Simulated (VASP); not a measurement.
## Rb4O: single point with PBE

Crystal: Rb4O.

```
Rb O
1.0
    -4.54429    4.54429    4.54429
     4.54429   -4.54429    4.54429
     4.54429    4.54429   -4.54429
Rb O
4 1
Direct
  0.00000 0.67488 0.00000
  0.32512 0.32512 0.32512
  0.00000 0.00000 0.67488
  0.67488 0.00000 0.00000
  0.00000 0.00000 0.00000
```

```
Program                : VASP 6.6.1
Task                   : single point
Functional             : PBE
Potentials or basis    : VASP PAW PBE potentials, release 64 (Rb_sv, O)
Cutoff                 : 520 eV
k mesh                 : 6 × 6 × 6
Occupations            : gaussian, width 0.1 eV
Spin                   : no spin polarisation
Dipole correction      : no
Further INCAR settings : ALGO = Normal; EDIFF = 1e-06; NBANDS = 29
```

```yaml
Pressure: -0.1 GPa
Largest_force: 0.022 eV/Å
Band_gap_on_the_k_mesh: zero (bands 21 and 22 overlap by 0.72 eV)
```

Forces on the atoms (eV/Å):
```
Rb  -0.013  0.013 -0.013
Rb   0.013  0.013  0.013
Rb  -0.013 -0.013  0.013
Rb   0.013 -0.013 -0.013
O    0.000  0.000  0.000
```

Levels at points of the mesh, in eV from the Fermi level:
| k point | band 18 | band 19 | band 20 | band 21 | band 22 | band 23 | band 24 | band 25 |
| --- | --- | --- | --- | --- | --- | --- | --- | --- |
| (0.00, 0.00, 0.00) | -1.39 | -1.39 | -1.39 | -1.32 | 1.63 | 1.63 | 2.01 | 2.01 |
| (0.50, 0.00, 0.00) | -1.57 | -1.47 | -1.41 | -0.21 | -0.20 | 1.08 | 1.47 | 1.76 |
| (0.50, 0.50, 0.50) | -1.56 | -1.56 | -1.56 | 0.52 | 0.52 | 0.78 | 0.78 | 0.78 |

Wall time 4 min on 1 thread of Intel(R) Xeon(R) Platinum 8488C (Sapphire Rapids), with other jobs on the host, peak memory 0.57 GiB.
